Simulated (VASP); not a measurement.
# LiCl (Fm-3m) in VASP: relaxation of cell and atoms with PBE

Aim: the relaxation of cell and atoms of LiCl with PBE.

Everything below comes from runs of VASP 6.6.1. Logs are shortened: lines on timing, memory, paths and dates and some standing lists are left out, and cuts for length are marked.

### Step 1. The cell of the first run

It takes space group Fm-3m (No. 225, cubic). Conventional cell: a = 5.130 Å, b = 5.130 Å, c = 5.130 Å, α = 90.00°, β = 90.00°, γ = 90.00°. Within 3.4 Å of Li (site symmetry m-3m) lie 6 Cl at 2.56 Å. Cl (site symmetry m-3m) has 6 Li at 2.56 Å within 3.4 Å.

### Step 2. Relaxation of cell and atoms, PBE

INCAR reads:

```
ALGO = Normal
EDIFF = 1E-7
EDIFFG = -0.01
ENCUT = 750
GGA = PE
GGA_COMPAT = F
IBRION = 2
ISIF = 3
ISMEAR = 0
LASPH = T
LCHARG = F
LREAL = F
LWAVE = F
NELM = 120
NELMIN = 4
NSW = 80
PREC = Accurate
SIGMA = 0.01
```

KPOINTS reads:

```
k-points
0
Gamma
  6 6 6
```

POSCAR reads:

```
LiCl
1.0
    0.0000000000      2.5647700000      2.5647700000
    2.5647700000      0.0000000000      2.5647700000
    2.5647700000      2.5647700000      0.0000000000
Li Cl
1 1
Direct
    0.0000000000      0.0000000000      0.0000000000
    0.5000000000      0.5000000000      0.5000000000
```

Potentials or basis: VASP PAW PBE potentials, release 64 (Li_sv, Cl).

Command:

```
cat potpaw_PBE.64/Li_sv/POTCAR potpaw_PBE.64/Cl/POTCAR > POTCAR
mpirun -np 1 vasp_std > vasp.out
```

OUTCAR:

```text
EDIFF = 1E-7
   EDIFFG = -0.01
   ENCUT = 750
   GGA = PE
   IBRION = 2
   ISIF = 3
   ISMEAR = 0
   LASPH = T
   LREAL = F
   NELM = 120
   NELMIN = 4
   NSW = 80
   PREC = Accurate

 ion  position               nearest neighbor table
   1  0.000  0.000  0.000-   2 2.56   2 2.56   2 2.56   2 2.56   2 2.56   2 2.56
   2  0.500  0.500  0.500-   1 2.56   1 2.56   1 2.56   1 2.56   1 2.56   1 2.56

  LATTYP: Found a face centered cubic cell.
 ALAT       =     5.1295400000

  Lattice vectors:

 A1 = (   0.0000000000,   2.5647700000,   2.5647700000)
 A2 = (   2.5647700000,   0.0000000000,   2.5647700000)
 A3 = (   2.5647700000,   2.5647700000,   0.0000000000)

Analysis of symmetry for initial positions (statically):
=====================================================================
 Subroutine PRICEL returns:
 Original cell was already a primitive cell.

 Routine SETGRP: Setting up the symmetry group for a
 face centered cubic supercell.

 Subroutine GETGRP returns: Found 48 space group operations
 (whereof 48 operations were pure point group operations)
 out of a pool of 48 trial point group operations.

The static configuration has the point symmetry O_h .

Analysis of symmetry for dynamics (positions and initial velocities):
=====================================================================
 Subroutine PRICEL returns:
 Original cell was already a primitive cell.

 Routine SETGRP: Setting up the symmetry group for a
 face centered cubic supercell.

 Subroutine GETGRP returns: Found 48 space group operations
 (whereof 48 operations were pure point group operations)
 out of a pool of 48 trial point group operations.

The dynamic configuration has the point symmetry O_h .

 Subroutine INISYM returns: Found 48 space group operations
 (whereof 48 operations are pure point group operations),
 and found     1 'primitive' translations

----------------------------------------------------------------------------------------

                                     Primitive cell

  volume of cell :      33.7423

  direct lattice vectors                    reciprocal lattice vectors
     0.000000000  2.564770000  2.564770000    -0.194949255  0.194949255  0.194949255
     2.564770000  0.000000000  2.564770000     0.194949255 -0.194949255  0.194949255
     2.564770000  2.564770000  0.000000000     0.194949255  0.194949255 -0.194949255

  length of vectors
     3.627132518  3.627132518  3.627132518     0.337662014  0.337662014  0.337662014

  position of ions in fractional coordinates (direct lattice)
     0.000000000  0.000000000  0.000000000
     0.500000000  0.500000000  0.500000000

  ion indices of the primitive-cell ions
   primitive index   ion index
                 1           1
                 2           2

----------------------------------------------------------------------------------------

 KPOINTS: k-points

Automatic generation of k-mesh.
 Grid dimensions read from file:
 generate k-points for:    6    6    6

 Generating k-lattice:

  Cartesian coordinates                     Fractional coordinates (reciprocal lattice)
    -0.032491542  0.032491542  0.032491542     0.166666667  0.000000000  0.000000000
     0.032491542 -0.032491542  0.032491542     0.000000000  0.166666667  0.000000000
     0.032491542  0.032491542 -0.032491542     0.000000000  0.000000000  0.166666667

  Length of vectors
     0.056277002  0.056277002  0.056277002

  Shift w.r.t. Gamma in fractional coordinates (k-lattice)
     0.000000000  0.000000000  0.000000000

 Subroutine IBZKPT returns following result:
 ===========================================

 Found     16 irreducible k-points:

 Following reciprocal coordinates:
            Coordinates               Weight
  0.000000  0.000000  0.000000      1.000000
  0.166667  0.000000  0.000000      8.000000
  0.333333  0.000000  0.000000      8.000000
  0.500000  0.000000  0.000000      4.000000
  0.166667  0.166667  0.000000      6.000000
  0.333333  0.166667  0.000000     24.000000
[... 8 lines left out ...]
 -0.333333  0.333333  0.166667     24.000000
 -0.333333  0.500000  0.166667     12.000000
   k-points           NKPTS =     16   k-points in BZ     NKDIM =     16   number of bands    NBANDS=      9
   number of dos      NEDOS =    301   number of ions     NIONS =      2
   total plane-waves  NPLWV =  32768
   dimension x,y,z NGX =    32 NGY =   32 NGZ =   32
   dimension x,y,z NGXF=    64 NGYF=   64 NGZF=   64
   ions per type =               1   1
   NGX,Y,Z   is equivalent  to a cutoff of  14.67, 14.67, 14.67 a.u.
   NGXF,Y,Z  is equivalent  to a cutoff of  29.33, 29.33, 29.33 a.u.
 SYSTEM =  unknown system
   PREC   = accura    normal or accurate (medium, high low for compatibility)
   ISTART =      0    job   : 0-new  1-cont  2-samecut
   ICHARG =      2    charge: 1-file 2-atom 10-const
   ISPIN  =      1    spin polarized calculation?
   LNONCOLLINEAR =      F non collinear calculations
   LSORBIT =      F    spin-orbit coupling
   LASPH  =      T    aspherical Exc in radial PAW
   ENCUT  =  750.0 eV  55.12 Ry    7.42 a.u.   8.10  8.10  8.10*2*pi/ulx,y,z
   NELM   =    120;   NELMIN=  4; NELMDL= -5     # of ELM steps
   EDIFF  = 0.1E-06   stopping-criterion for ELM
   LREAL  =      F    real-space projection
   EDIFFG = -.1E-01   stopping-criterion for IOM
   NSW    =     80    number of steps for IOM
   IBRION =      2    ionic relax: 0-MD 1-quasi-New 2-CG
   NFREE  =      1    steps in history (QN), initial steepest desc. (CG)
   ISIF   =      3    stress and relaxation
   ISYM   =      2    0-nonsym 1-usesym 2-fastsym
   POTIM  = 0.5000    time-step for ionic-motion
   TEBEG  =    0.0;   TEEND  =   0.0 temperature during run
   PSTRESS=    0.0 pullay stress
   NELECT =      10.0000    total number of electrons
   NUPDOWN=      -1.0000    fix difference up-down
   EMIN   =  10.00;   EMAX   =-10.00  energy-range for DOS
   EFERMI =   0.00;   METHOD = LEGACY
   ISMEAR =     0;   SIGMA  =   0.01  broadening in eV -4-tet -1-fermi 0-gaus
   EFERMI_NEDOS =   21; number of points for ismear=-14 and -15
   IALGO  =     38    algorithm
   IMIX   =      4    mixing-type and parameters
     AMIX     =   0.40;   BMIX     =  1.00
     AMIX_MAG =   1.60;   BMIX_MAG =  1.00
  volume/ion in A,a.u.               =      16.87       113.85
  Fermi-wavevector in a.u.,A,eV,Ry     =   1.091482  2.062601 16.209056  1.191332
  Thomas-Fermi vector in A             =   2.227728
   LORBIT       =      0    0 simple, 1 ext, 2 COOP (PROOUT), +10 PAW based schemes
   GGA     = PE    functional components
   LHFCALC =     F    Hartree Fock is set to
   AEXX    =    0.0000 exact exchange contribution
   IVDW    =     0    specifies the selected vdW correction
   LEPSILON=     F    determine dielectric tensor
   LRPA    =     F    only Hartree local field effects (RPA)
 conjugate gradient relaxation of ions
 non-spin polarized calculation
 Gauss-broadening in eV      SIGMA  =   0.01
  energy-cutoff  :      750.00
  volume of cell :       33.74
 maximum number of plane-waves:      1591
   NGX = 17   NGY = 17   NGZ = 17

--------------------------------------- Ionic step        1  -------------------------------------------

 number of electron      10.0000002 magnetization

 Free energy of the ion-electron system (eV)
  ---------------------------------------------------
  ext. energy  EPLUGINS =         0.00000000
  ---------------------------------------------------
  free energy    TOTEN  =        -7.38324764 eV

  energy without entropy =       -7.38324764  energy(sigma->0) =       -7.38324764

 E-fermi :   0.7264     XC(G=0):  -8.7306

 val. band max:        0.5784615383   @ k =   0.0000   0.0000   0.0000
 cond. band min:       6.9122028924   @ k =   0.0000   0.0000   0.0000
 fundamental gap:      6.3337413541
 Fermi energy:         0.7263508654

 k-point     1 :       0.0000    0.0000    0.0000
  band No.  band energies     occupation
      1     -42.9364      2.00000
      2     -12.8185      2.00000
      3       0.5785      2.00000
      4       0.5785      2.00000
      5       0.5785      2.00000
      6       6.9122      0.00000
      7      12.5174      0.00000
      8      12.5174      0.00000
      9      12.5174      0.00000

 k-point     2 :       0.1667    0.0000    0.0000
  band No.  band energies     occupation
      1     -42.9357      2.00000
      2     -12.6881      2.00000
      3      -0.2809      2.00000
      4       0.5093      2.00000
      5       0.5093      2.00000
      6       7.6009      0.00000
      7      11.4930      0.00000
      8      12.0833      0.00000
      9      12.0833      0.00000
[... 224 lines left out ...]
 POSITION                                       TOTAL-FORCE (eV/Angst)
 -----------------------------------------------------------------------------------
      2.56889      2.56889      5.13778        -0.000000      0.000000      0.000000
      2.56889      2.56889      2.56889         0.000000     -0.000000     -0.000000
 -----------------------------------------------------------------------------------
    total drift:                               -0.000000     -0.000000      0.000000

  FREE ENERGIE OF THE ION-ELECTRON SYSTEM (eV)
  ---------------------------------------------------
  free  energy   TOTEN  =        -7.3834735108 eV

  energy  without entropy=       -7.3834735108  energy(sigma->0) =       -7.38347351

--------------------------------------- Ionic step        3  -------------------------------------------

 number of electron      10.0000002 magnetization

 Free energy of the ion-electron system (eV)
  ---------------------------------------------------
  ext. energy  EPLUGINS =         0.00000000
  ---------------------------------------------------
  free energy    TOTEN  =        -7.38353932 eV

  energy without entropy =       -7.38353932  energy(sigma->0) =       -7.38353932

 E-fermi :   0.6063     XC(G=0):  -8.6926

 val. band max:        0.5132779421   @ k =   0.0000   0.0000   0.0000
 cond. band min:       6.7971109552   @ k =   0.0000   0.0000   0.0000
 fundamental gap:      6.2838330130
 Fermi energy:         0.6062577469

 k-point     1 :       0.0000    0.0000    0.0000
  band No.  band energies     occupation
      1     -43.0166      2.00000
      2     -12.8531      2.00000
      3       0.5133      2.00000
      4       0.5133      2.00000
      5       0.5133      2.00000
      6       6.7971      0.00000
      7      12.4445      0.00000
      8      12.4445      0.00000
      9      12.4445      0.00000

 k-point     2 :       0.1667    0.0000    0.0000
  band No.  band energies     occupation
      1     -43.0159      2.00000
      2     -12.7251      2.00000
      3      -0.3358      2.00000
      4       0.4452      2.00000
      5       0.4452      2.00000
      6       7.4879      0.00000
      7      11.4104      0.00000
      8      12.0027      0.00000
      9      12.0027      0.00000
[... 188 lines left out ...]
 POSITION                                       TOTAL-FORCE (eV/Angst)
 -----------------------------------------------------------------------------------
      0.00000      0.00000     -0.00000        -0.000000      0.000000     -0.000000
      2.57228      2.57228      2.57228         0.000000     -0.000000      0.000000
 -----------------------------------------------------------------------------------
    total drift:                               -0.000000     -0.000000      0.000000

  FREE ENERGIE OF THE ION-ELECTRON SYSTEM (eV)
  ---------------------------------------------------
  free  energy   TOTEN  =        -7.3835393240 eV

  energy  without entropy=       -7.3835393240  energy(sigma->0) =       -7.38353932

 reached required accuracy - stopping structural energy minimisation
```

It took 20 s on 1 thread of Intel Xeon 8481C, shared host; peak memory 0.17 GiB.

What came out:

| Quantity | Value |
| --- | --- |
| Free energy | -7.3835 eV |
| Relaxed volume | 17.02 Å³/atom |
| Relaxed cell | a = 3.638 Å, b = 3.638 Å, c = 3.638 Å, α = 60.00°, β = 60.00°, γ = 60.00° |
| Space group after relaxing (to 0.1 Å) | Fm-3m (No. 225) |
| Energy gained by relaxing | 0.1 meV/atom |
| Ionic steps | 3 |
| Pressure after relaxing | 0.0 GPa |
| Band gap on the k mesh | 6.28 eV |

The path:
| step | energy change (eV) | largest force (eV/Å) | pressure (GPa) | volume (Å³) |
| --- | --- | --- | --- | --- |
| 1 | 0.0000 | 0.0000 | 0.32 | 33.74 |
| 2 | -0.0002 | 0.0000 | 0.14 | 33.91 |
| 3 | -0.0003 | 0.0000 | 0.01 | 34.04 |

Final structure:
```cif
data_structure
_symmetry_space_group_name_H-M 'P 1'
_symmetry_Int_Tables_number 1
_cell_length_a 3.6378
_cell_length_b 3.6378
_cell_length_c 3.6378
_cell_angle_alpha 60.000
_cell_angle_beta 60.000
_cell_angle_gamma 60.000
_cell_volume 34.04
loop_
_atom_site_label
_atom_site_type_symbol
_atom_site_fract_x
_atom_site_fract_y
_atom_site_fract_z
_atom_site_occupancy
Li1 Li 0.00000 0.00000 0.00000 1
Cl1 Cl 0.50000 0.50000 0.50000 1
```
